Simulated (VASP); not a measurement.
# MoSe2 in VASP: further runs

The runs below take MoSe2 through single point, with r2SCAN, HSE06.

Everything below comes from runs of VASP 6.6.1. Logs are shortened: lines on timing, memory, paths and dates and some standing lists are left out, and cuts for length are marked.

## (1) The cell of the first run

The cell holds a slab with vacuum, 3 atoms: a = 3.464 Å, b = 3.464 Å, c = 18.000 Å, α = 90.00°, β = 90.00°, γ = 120.00°.

## (2) Single point, r2SCAN

POSCAR reads:

```
MoSe2
1.0
    3.4635490000      0.0000000000      0.0000000000
   -1.7317740000      2.9995210000      0.0000000000
    0.0000000000      0.0000000000     18.0000000000
Mo Se
1 2
Direct
    0.3333330000      0.6666670000      0.5000000000
    0.6666670000      0.3333330000      0.5887960000
    0.6666670000      0.3333330000      0.4112040000
```

INCAR.step1 reads:

```
PREC = Accurate
ENCUT = 440
ISMEAR = -1
SIGMA = 0.05
LREAL = False
LASPH = True
NELM = 120
NBANDS = 20
GGA = PE
ALGO = Normal
EDIFF = 1E-5
LWAVE = True
LCHARG = False
GGA_COMPAT = False
NELMDL = -8
```

INCAR.step2 reads:

```
PREC = Accurate
ENCUT = 440
EDIFF = 1E-6
ISMEAR = -1
SIGMA = 0.05
LREAL = False
LASPH = True
NELM = 120
ALGO = Normal
ISIF = 2
LWAVE = False
LCHARG = False
METAGGA = R2SCAN
LMIXTAU = True
NBANDS = 20
ISTART = 1
GGA_COMPAT = False
```

KPOINTS reads:

```
Automatic mesh
0
Gamma
  6 6 1
```

Potentials or basis: VASP PAW PBE potentials, release 64 (Mo_sv, Se).

The run is started by

```bash
cat potpaw_PBE.64/Mo_sv/POTCAR potpaw_PBE.64/Se/POTCAR > POTCAR
cp INCAR.step1 INCAR
mpirun -np 1 vasp_std > vasp.out
cp INCAR.step2 INCAR
mpirun -np 1 vasp_std > vasp.out
```

OUTCAR:

```text
PREC = Accurate
   ENCUT = 440
   EDIFF = 1E-6
   ISMEAR = -1
   LREAL = False
   LASPH = True
   NELM = 120
   ISIF = 2
   METAGGA = R2SCAN
   ISTART = 1

 ion  position               nearest neighbor table
   1  0.333  0.667  0.500-   2 2.56   3 2.56   2 2.56   3 2.56   2 2.56   3 2.56
   2  0.667  0.333  0.589-   1 2.56   1 2.56   1 2.56
   3  0.667  0.333  0.411-   1 2.56   1 2.56   1 2.56

  LATTYP: Found a hexagonal cell.
 ALAT       =     3.4635490000
 C/A-ratio  =     5.1969814777

  Lattice vectors:

 A1 = (   3.4635490000,   0.0000000000,   0.0000000000)
 A2 = (  -1.7317740000,   2.9995210000,   0.0000000000)
 A3 = (   0.0000000000,   0.0000000000,  18.0000000000)

Analysis of symmetry for initial positions (statically):
=====================================================================
 Subroutine PRICEL returns:
 Original cell was already a primitive cell.

 Routine SETGRP: Setting up the symmetry group for a
 hexagonal supercell.

 Subroutine GETGRP returns: Found 12 space group operations
 (whereof 12 operations were pure point group operations)
 out of a pool of 24 trial point group operations.

The static configuration has the point symmetry D_3h.

Analysis of symmetry for dynamics (positions and initial velocities):
=====================================================================
 Subroutine PRICEL returns:
 Original cell was already a primitive cell.

 Routine SETGRP: Setting up the symmetry group for a
 hexagonal supercell.

 Subroutine GETGRP returns: Found 12 space group operations
 (whereof 12 operations were pure point group operations)
 out of a pool of 24 trial point group operations.

The dynamic configuration has the point symmetry D_3h.

 Subroutine INISYM returns: Found 12 space group operations
 (whereof 12 operations are pure point group operations),
 and found     1 'primitive' translations

----------------------------------------------------------------------------------------

                                     Primitive cell

  volume of cell :     187.0018

  direct lattice vectors                    reciprocal lattice vectors
     3.463549000  0.000000000  0.000000000     0.288721193  0.166693234  0.000000000
    -1.731774000  2.999521000  0.000000000     0.000000000  0.333386564  0.000000000
     0.000000000  0.000000000 18.000000000     0.000000000  0.000000000  0.055555556

  length of vectors
     3.463549000  3.463548385 18.000000000     0.333386505  0.333386564  0.055555556

  position of ions in fractional coordinates (direct lattice)
     0.333333000  0.666667000  0.500000000
     0.666667000  0.333333000  0.588796000
     0.666667000  0.333333000  0.411204000

  ion indices of the primitive-cell ions
   primitive index   ion index
                 1           1
                 2           2
                 3           3

----------------------------------------------------------------------------------------

 KPOINTS: Automatic mesh

Automatic generation of k-mesh.
 Grid dimensions read from file:
 generate k-points for:    6    6    1

 Generating k-lattice:

  Cartesian coordinates                     Fractional coordinates (reciprocal lattice)
     0.048120199  0.027782206  0.000000000     0.166666667 -0.000000000  0.000000000
     0.000000000  0.055564427  0.000000000     0.000000000  0.166666667  0.000000000
     0.000000000  0.000000000  0.055555556     0.000000000  0.000000000  1.000000000

  Length of vectors
     0.055564417  0.055564427  0.055555556

  Shift w.r.t. Gamma in fractional coordinates (k-lattice)
     0.000000000  0.000000000  0.000000000

 Subroutine IBZKPT returns following result:
 ===========================================

 Found      7 irreducible k-points:

 Following reciprocal coordinates:
            Coordinates               Weight
  0.000000  0.000000  0.000000      1.000000
  0.166667 -0.000000  0.000000      6.000000
  0.333333  0.000000  0.000000      6.000000
  0.500000  0.000000  0.000000      3.000000
  0.166667  0.166667  0.000000      6.000000
  0.333333  0.166667  0.000000     12.000000
  0.333333  0.333333  0.000000      2.000000
   k-points           NKPTS =      7   k-points in BZ     NKDIM =      7   number of bands    NBANDS=     20
   number of dos      NEDOS =    301   number of ions     NIONS =      3
   total plane-waves  NPLWV =  72576
   dimension x,y,z NGX =    24 NGY =   24 NGZ =  126
   dimension x,y,z NGXF=    48 NGYF=   48 NGZF=  252
   ions per type =               1   2
   NGX,Y,Z   is equivalent  to a cutoff of  11.52, 11.52, 11.64 a.u.
   NGXF,Y,Z  is equivalent  to a cutoff of  23.04, 23.04, 23.27 a.u.
 SYSTEM =  unknown system
   PREC   = accura    normal or accurate (medium, high low for compatibility)
   ISTART =      1    job   : 0-new  1-cont  2-samecut
   ICHARG =      0    charge: 1-file 2-atom 10-const
   ISPIN  =      1    spin polarized calculation?
   LNONCOLLINEAR =      F non collinear calculations
   LSORBIT =      F    spin-orbit coupling
   LASPH  =      T    aspherical Exc in radial PAW
   ENCUT  =  440.0 eV  32.34 Ry    5.69 a.u.   5.92  5.92 30.79*2*pi/ulx,y,z
   NELM   =    120;   NELMIN=  2; NELMDL=  0     # of ELM steps
   EDIFF  = 0.1E-05   stopping-criterion for ELM
   LREAL  =      F    real-space projection
   EDIFFG = 0.1E-04   stopping-criterion for IOM
   NSW    =      0    number of steps for IOM
   IBRION =     -1    ionic relax: 0-MD 1-quasi-New 2-CG
   NFREE  =      0    steps in history (QN), initial steepest desc. (CG)
   ISIF   =      2    stress and relaxation
   ISYM   =      2    0-nonsym 1-usesym 2-fastsym
   POTIM  = 0.5000    time-step for ionic-motion
   TEBEG  =    0.0;   TEEND  =   0.0 temperature during run
   PSTRESS=    0.0 pullay stress
   NELECT =      26.0000    total number of electrons
   NUPDOWN=      -1.0000    fix difference up-down
   EMIN   =  10.00;   EMAX   =-10.00  energy-range for DOS
   EFERMI =   0.00;   METHOD = LEGACY
   ISMEAR =    -1;   SIGMA  =   0.05  broadening in eV -4-tet -1-fermi 0-gaus
   EFERMI_NEDOS =   21; number of points for ismear=-14 and -15
   IALGO  =     38    algorithm
   IMIX   =      4    mixing-type and parameters
     AMIX     =   0.40;   BMIX     =  1.00
     AMIX_MAG =   1.60;   BMIX_MAG =  1.00
  volume/ion in A,a.u.               =      62.33       420.65
  Fermi-wavevector in a.u.,A,eV,Ry     =   0.848107  1.602690  9.786475  0.719286
  Thomas-Fermi vector in A             =   1.963719
   LORBIT       =      0    0 simple, 1 ext, 2 COOP (PROOUT), +10 PAW based schemes
   METAGGA = R2SCAN    functional components
   LHFCALC =     F    Hartree Fock is set to
   AEXX    =    0.0000 exact exchange contribution
   IVDW    =     0    specifies the selected vdW correction
   LEPSILON=     F    determine dielectric tensor
   LRPA    =     F    only Hartree local field effects (RPA)
 non-spin polarized calculation
  energy-cutoff  :      440.00
  volume of cell :      187.00
 maximum number of plane-waves:      3939
 NGX is ok and might be reduce to    24
   NGX = 11   NGY = 11   NGZ = 61

 number of electron      26.0000004 magnetization

 Free energy of the ion-electron system (eV)
  ---------------------------------------------------
  ext. energy  EPLUGINS =         0.00000000
  ---------------------------------------------------
  free energy    TOTEN  =       -56.74957712 eV

  energy without entropy =      -56.74955159  energy(sigma->0) =      -56.74956436

 E-fermi :  -1.3510     XC(G=0):  -4.1925

 val. band max:       -1.7300423224   @ k =   0.0000   0.0000   0.0000
 cond. band min:      -0.9376815074   @ k =   0.3333   0.3333   0.0000
 fundamental gap:      0.7923608150
 Fermi energy:        -1.3510334103

 k-point     1 :       0.0000    0.0000    0.0000
  band No.  band energies     occupation
      1     -64.8641      2.00000
      2     -38.1971      2.00000
      3     -38.1742      2.00000
      4     -38.1742      2.00000
      5     -16.4563      2.00000
      6     -15.2483      2.00000
[... 12 lines left out ...]
     19       3.9267      0.00000
     20       4.0100      0.00000

 k-point     2 :       0.1667   -0.0000    0.0000
  band No.  band energies     occupation
      1     -64.8608      2.00000
      2     -38.2170      2.00000
      3     -38.1880      2.00000
      4     -38.1841      2.00000
      5     -16.1501      2.00000
      6     -15.1064      2.00000
[... 12 lines left out ...]
     19       4.4729      0.00000
     20       4.8759      0.00000

 k-point     3 :       0.3333    0.0000    0.0000
  band No.  band energies     occupation
      1     -64.8540      2.00000
      2     -38.3018      2.00000
      3     -38.2037      2.00000
      4     -38.1698      2.00000
      5     -15.4522      2.00000
      6     -14.7881      2.00000
[... 12 lines left out ...]
     19       5.6073      0.00000
     20       5.6588      0.00000

 k-point     4 :       0.5000    0.0000    0.0000
  band No.  band energies     occupation
      1     -64.8506      2.00000
      2     -38.3437      2.00000
      3     -38.2135      2.00000
      4     -38.1607      2.00000
      5     -15.0402      2.00000
      6     -14.6067      2.00000
[... 12 lines left out ...]
     19       5.9844      0.00000
     20       6.0400      0.00000

 k-point     5 :       0.1667    0.1667    0.0000
  band No.  band energies     occupation
      1     -64.8557      2.00000
      2     -38.2729      2.00000
      3     -38.2067      2.00000
      4     -38.1744      2.00000
      5     -15.6424      2.00000
      6     -14.8717      2.00000
[... 12 lines left out ...]
     19       5.3208      0.00000
     20       5.9040      0.00000

 k-point     6 :       0.3333    0.1667    0.0000
  band No.  band energies     occupation
      1     -64.8506      2.00000
      2     -38.3227      2.00000
      3     -38.2348      2.00000
      4     -38.1607      2.00000
      5     -15.0546      2.00000
      6     -14.6018      2.00000
[... 12 lines left out ...]
     19       6.4767      0.00000
     20       6.6542      0.00000

 k-point     7 :       0.3333    0.3333    0.0000
  band No.  band energies     occupation
      1     -64.8489      2.00000
      2     -38.3051      2.00000
      3     -38.2784      2.00000
      4     -38.1561      2.00000
      5     -14.8485      2.00000
      6     -14.4970      2.00000
[... 12 lines left out ...]
     19       5.5173      0.00000
     20       7.6201      0.00000

------------------------ aborting loop because EDIFF is reached ----------------------------------------

  FORCE on cell =-STRESS in cart. coord.  units (eV):
  Direction    XX          YY          ZZ          XY          YZ          ZX
  --------------------------------------------------------------------------------------
  -------------------------------------------------------------------------------------
  Total       -3.2862407     -3.2862398      0.6349284     -0.0000005     -0.0000000      0.0000000
  in kB      -28.1555624    -28.1555545      5.4398831     -0.0000047     -0.0000000      0.0000000
  external PRESSURE =     -16.9570780 kB  Pullay stress =       0.0000000 kB

 VOLUME and BASIS-vectors are now :
 -----------------------------------------------------------------------------
  energy-cutoff  :      440.00
  volume of cell :      187.00
      direct lattice vectors                 reciprocal lattice vectors
     3.463549000  0.000000000  0.000000000     0.288721193  0.166693234  0.000000000
    -1.731774000  2.999521000  0.000000000     0.000000000  0.333386564  0.000000000
     0.000000000  0.000000000 18.000000000     0.000000000  0.000000000  0.055555556

 POSITION                                       TOTAL-FORCE (eV/Angst)
 -----------------------------------------------------------------------------------
     -0.00000      1.99968      9.00000         0.000000      0.000000      0.000000
      1.73178      0.99984     10.59833        -0.000000     -0.000000      0.213354
      1.73178      0.99984      7.40167        -0.000000      0.000000     -0.213354
 -----------------------------------------------------------------------------------
    total drift:                                0.002189     -0.001272      0.000000

  FREE ENERGIE OF THE ION-ELECTRON SYSTEM (eV)
  ---------------------------------------------------
  free  energy   TOTEN  =       -56.7495771222 eV

  energy  without entropy=      -56.7495515928  energy(sigma->0) =      -56.74956436
```

Wall time 1.8 min (1 thread of Intel Xeon 6975P-C, shared host); peak memory 0.28 GiB.

Results:

```yaml
Free_energy: -56.7496 eV
Largest_force: 0.213 eV/Å
Band_gap_on_the_k_mesh: 0.79 eV, indirect (least direct gap 1.13 eV)
```

Forces in eV/Å, atoms in the order of the input:
```
Mo   0.000  0.000  0.000
Se   0.000  0.000  0.213
Se   0.000  0.000 -0.213
```

Caveat: the PAW data sets were made with another functional, which shifts forces and pressure a little.

## (3) Single point, HSE06

POSCAR is that of step 2.

INCAR.step1 reads:

```
SYSTEM = MoSe2
PREC = Accurate
ENCUT = 400
EDIFF = 1E-5
ISMEAR = -1
SIGMA = 0.05
LREAL = .False.
LASPH = .True.
NELM = 120
ALGO = Normal
ISIF = 2
LWAVE = .True.
GGA = PE
NBANDS = 20
GGA_COMPAT = .False.
NELMDL = -8
```

INCAR.step2 reads:

```
SYSTEM = MoSe2
PREC = Accurate
ENCUT = 400
EDIFF = 1E-6
ISMEAR = -1
SIGMA = 0.05
LREAL = .False.
LASPH = .True.
NELM = 120
ALGO = Normal
ISIF = 2
LWAVE = .False.
LCHARG = .True.
GGA = PE
LHFCALC = .True.
HFSCREEN = 0.2079
PRECFOCK = Normal
LELF = .True.
LVHAR = .True.
ISTART = 1
NBANDS = 20
GGA_COMPAT = .False.
```

KPOINTS reads:

```
regular mesh
0
Gamma
  6 6 1
  0 0 0
```

Potentials or basis: VASP PAW PBE potentials, release 64 (Mo_sv, Se).

The run is started by

```bash
cat potpaw_PBE.64/Mo_sv/POTCAR potpaw_PBE.64/Se/POTCAR > POTCAR
cp INCAR.step1 INCAR
mpirun -np 1 vasp_std > vasp.out
cp INCAR.step2 INCAR
mpirun -np 1 vasp_std > vasp.out
```

Run time: 30 min. Hardware: 1 thread of Intel Xeon 6975P-C, shared host; peak memory 0.37 GiB.

It converged, with:

* Free energy: -23.7800 eV
* Largest force: 0.076 eV/Å
* Band gap on the k mesh: 1.14 eV, indirect (least direct gap 1.39 eV)

Forces on the atoms (eV/Å):
```
Mo   0.000  0.000  0.000
Se   0.000  0.000 -0.076
Se   0.000  0.000  0.076
```

Levels at points of the mesh, in eV from the valence-band top:
| k point | band 9 | band 10 | band 11 | band 12 | band 13 | band 14 | band 15 | band 16 | band 17 | band 18 |
| --- | --- | --- | --- | --- | --- | --- | --- | --- | --- | --- |
| (0.00, 0.00, 0.00) | -3.05 | -1.85 | -1.85 | -1.66 | 0.00 | 3.00 | 3.00 | 3.36 | 3.36 | 5.09 |
| (0.50, 0.00, 0.00) | -4.40 | -3.44 | -1.88 | -1.49 | -0.86 | 1.84 | 2.29 | 4.00 | 4.53 | 6.01 |

Caveat: the PAW data sets were made with another functional, which shifts forces and pressure a little.
